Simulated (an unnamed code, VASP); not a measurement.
This is a calculation of CdO for the unnamed code.

Contents of input.yaml:

```yaml
crystal:
  lattice:
    - [0.0, 2.3650600561, 2.3650600561]
    - [2.3650600561, 0.0, 2.3650600561]
    - [2.3650600561, 2.3650600561, 0.0]
  atoms:
    - { symbol: Cd, position: [0.0, 0.0, 0.0] }
    - { symbol: O, position: [0.5, 0.5, 0.5] }
hamiltonian:
  xc: blyp
  pseudopotentials: { kind: paw }
kpoints:
  mp_grid: { grid: [10, 10, 10] }
scf:
  occupations: { method: fermi_dirac, width: 0.05 }
output:
  forces: true
  stress: true
  eigenvalues: true
```

Potentials or basis: unnamed-code PAW.

The run is started by

```bash
$ dft run input.yaml --threads 2 --pin off --max-ram 5120MiB --backend cpu --events-out ev --progress --plain --runs-dir out
```

Task: Set up the same calculation for VASP 6.6.1. Potentials there: VASP PAW PBE potentials, release 64 (Cd_sv_GW, O).

Result: As run (the cutoff follows the program's own potentials):

INCAR

```
SYSTEM = CdO
AGGAC = 1.0
AGGAX = 1.0
ALDAC = 0.0
ALDAX = 1.0
ALGO = Normal
EDIFF = 1E-6
ENCUT = 700
GGA = B5
GGA_COMPAT = .FALSE.
ISIF = 2
ISMEAR = -1
LASPH = .TRUE.
LCHARG = .TRUE.
LELF = .TRUE.
LREAL = .FALSE.
LVHAR = .TRUE.
LWAVE = .FALSE.
NBANDS = 20
NELM = 120
PREC = Accurate
SIGMA = 0.05
```

File KPOINTS:

```
k-points
0
G
  10 10 10
  0 0 0
```

Contents of POSCAR:

```
CdO
1.0
    0.0000000000      2.3650600561      2.3650600561
    2.3650600561      0.0000000000      2.3650600561
    2.3650600561      2.3650600561      0.0000000000
Cd O
1 1
Direct
    0.0000000000      0.0000000000      0.0000000000
    0.5000000000      0.5000000000      0.5000000000
```

Potentials or basis: VASP PAW PBE potentials, release 64 (Cd_sv_GW, O).

Run with:

```bash
$ cat potpaw_PBE.64/Cd_sv_GW/POTCAR potpaw_PBE.64/O/POTCAR > POTCAR
$ mpirun -np 1 vasp_std > vasp.out
```

Both were run:

|  | VASP | unnamed code | unnamed code less VASP |
| --- | --- | --- | --- |
| gap on the k mesh at the Fermi level (eV) | none | none | - |
| pressure (GPa) | 8.5 | 8.6 | +0.09 |

VASP's potentials were made for PBE, not for BLYP. A gap of «none» marks a metal or a gap that the smearing closes.

How long it took:

|  | unnamed code | VASP |
| --- | --- | --- |
| wall time | 0.75 s | not given |
| run on | 2 threads | 1 core |
| processor | Arm Neoverse V2 | AMD EPYC 7R13 (Zen 3) |
| launch command | `dft run input.yaml --threads 2 --pin off --max-ram 5120MiB --backend cpu --events-out ev --progress --plain --runs-dir out` | `mpirun -np 1 vasp_std > vasp.out` |

Each run was timed once on a host shared with other jobs, which can slow it. A time includes anything else that the run computed. The unnamed code was a development build.
